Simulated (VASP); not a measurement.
**La2O3: relaxation of cell and atoms with PBEsol**

Crystal: La2O3.

```
CELL_PARAMETERS angstrom
6.26678 0.00000 0.00000
-3.13339 5.42719 0.00000
0.00000 0.00000 3.29977
ATOMIC_POSITIONS crystal
La 0.33333 0.66667 0.50000
La 0.66667 0.33333 0.50000
O 0.49199 0.49199 0.00000
O 0.00000 0.50801 0.00000
O 0.50801 0.00000 0.00000
```

```
Program                : VASP 6.6.1
Task                   : relaxation of cell and atoms
Functional             : PBEsol
Potentials or basis    : VASP PAW PBE potentials, release 64 (La, O)
Cutoff                 : 600 eV
k mesh                 : 3 × 3 × 6
Occupations            : gaussian, width 0.01 eV
Spin                   : no spin polarisation
Target pressure        : 8 GPa
Dipole correction      : no
Further INCAR settings : ALGO = Normal; EDIFF = 1e-06; IBRION = 2; EDIFFG = -0.02; NSW = 80; ISIF = 3
```

- Relaxed volume: 20.65 Å³/atom
- Relaxed cell: a = 6.083 Å, b = 6.083 Å, c = 3.222 Å, α = 90.00°, β = 90.00°, γ = 120.00°
- Space group after relaxing (to 0.1 Å): P6/mmm (No. 191)
- Energy change on relaxing (the run minimises the enthalpy): +35.0 meV/atom
- Ionic steps: 9
- Pressure after relaxing: 8.0 GPa
- Largest force after relaxing: 0.014 eV/Å
- Band gap on the k mesh: 0.99 eV (least direct gap 1.77 eV)

Forces in eV/Å, atoms in the order of the input:
```
La   0.000  0.000  0.000
La   0.000  0.000  0.000
O    0.007  0.012  0.000
O    0.007 -0.012  0.000
O   -0.014  0.000  0.000
```

Step by step:
```csv
step,energy change (eV),largest force (eV/Å),pressure (GPa),volume (Å³)
1,0.0000,0.0617,-1.28,112.23
2,1.4570,0.0703,28.69,92.39
3,0.1322,0.0211,7.37,104.31
4,0.1450,0.0196,7.72,104.04
5,0.1531,0.0186,7.92,103.88
6,0.1769,0.0139,8.17,103.22
7,0.1836,0.0128,8.21,103.08
8,0.1648,0.0150,7.71,103.46
9,0.1752,0.0138,7.99,103.25
```

Final structure:
```yaml
crystal:
  lattice:
    - [6.08253, 0.00000, 0.00000]
    - [-3.04126, 5.26762, 0.00000]
    - [0.00000, 0.00000, 3.22235]
  atoms:
    - { symbol: La, position: [0.33333, 0.66667, 0.50000] }
    - { symbol: La, position: [0.66667, 0.33333, 0.50000] }
    - { symbol: O, position: [0.49237, 0.49237, 0.00000] }
    - { symbol: O, position: [0.00000, 0.50763, 0.00000] }
    - { symbol: O, position: [0.50763, 0.00000, 0.00000] }
```

Levels at points of the mesh, in eV from the valence-band top:
| k point | band 18 | band 19 | band 20 | band 21 | band 22 | band 23 |
| --- | --- | --- | --- | --- | --- | --- |
| (0.00, 0.00, 0.00) | -1.39 | -1.24 | -0.78 | 0.99 | 3.24 | 3.88 |
| (0.00, 0.00, 0.50) | -1.76 | -0.80 | 0.00 | 4.20 | 4.20 | 4.21 |

Run time: 3.2 min on 1 thread of Intel(R) Xeon(R) 6975P-C (Granite Rapids), on a shared host, peak memory 0.29 GiB.

Caveat: the cell is relaxed towards a set pressure, so the run minimises the enthalpy, not the energy; the PAW data sets were made with another functional, which shifts forces and pressure a little; spin-orbit coupling is left out, which moves the levels of the heavy elements. A k mesh can miss the band edges.
